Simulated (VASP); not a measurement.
## Bi2Se3: single point with revPBE+D3(BJ)

The system is Bi2Se3, a sheet with vacuum.

```
Se Bi
1.0
     4.10108    0.00000    0.00000
    -2.05054    3.55164    0.00000
     0.00000    0.00000   37.84000
Se Bi
3 2
Direct
  0.66667 0.33333 0.18459
  0.00000 0.00000 0.27775
  0.33333 0.66667 0.37091
  0.33333 0.66667 0.22667
  0.66667 0.33333 0.32883
```

| Item | Value |
| --- | --- |
| Program | VASP 6.6.1 |
| Task | single point |
| Functional | revPBE |
| Dispersion | D3(BJ) |
| Potentials or basis | VASP PAW PBE potentials, release 64 (Se, Bi_d) |
| Cutoff | 400 eV |
| k mesh | 12 × 12 × 1 |
| Occupations | gaussian, width 0.03 eV |
| Spin | no spin polarisation |

```json
{
 "Largest force": "0.012 eV/Å",
 "Band gap on the k mesh": "1.04 eV (least direct gap 1.36 eV)",
 "Dispersion energy per atom": "-0.619 eV"
}
```

Forces in eV/Å, atoms in the order of the input:
```
Se   0.000  0.000 -0.012
Se   0.000  0.000  0.000
Se   0.000  0.000  0.012
Bi   0.000  0.000  0.009
Bi   0.000  0.000 -0.009
```

Levels at points of the mesh, in eV from the valence-band top:
```
           k point  band 21  band 22  band 23  band 24  band 25  band 26  band 27  band 28
(0.00, 0.00, 0.00)    -0.76    -0.64    -0.64    -0.32     1.04     2.23     2.23     2.79
(0.50, 0.00, 0.00)    -1.81    -1.11    -0.83    -0.58     1.76     2.84     2.84     3.65
```

Wall time 6.9 min on 1 thread of Intel(R) Xeon(R) Platinum 8259CL CPU @ 2.50GHz (Skylake/Cascade Lake), with other jobs on the host, peak memory 0.55 GiB.

Caveat: the PAW data sets were made with another functional, which shifts forces and pressure a little; spin-orbit coupling is left out, which moves the levels of the heavy elements.
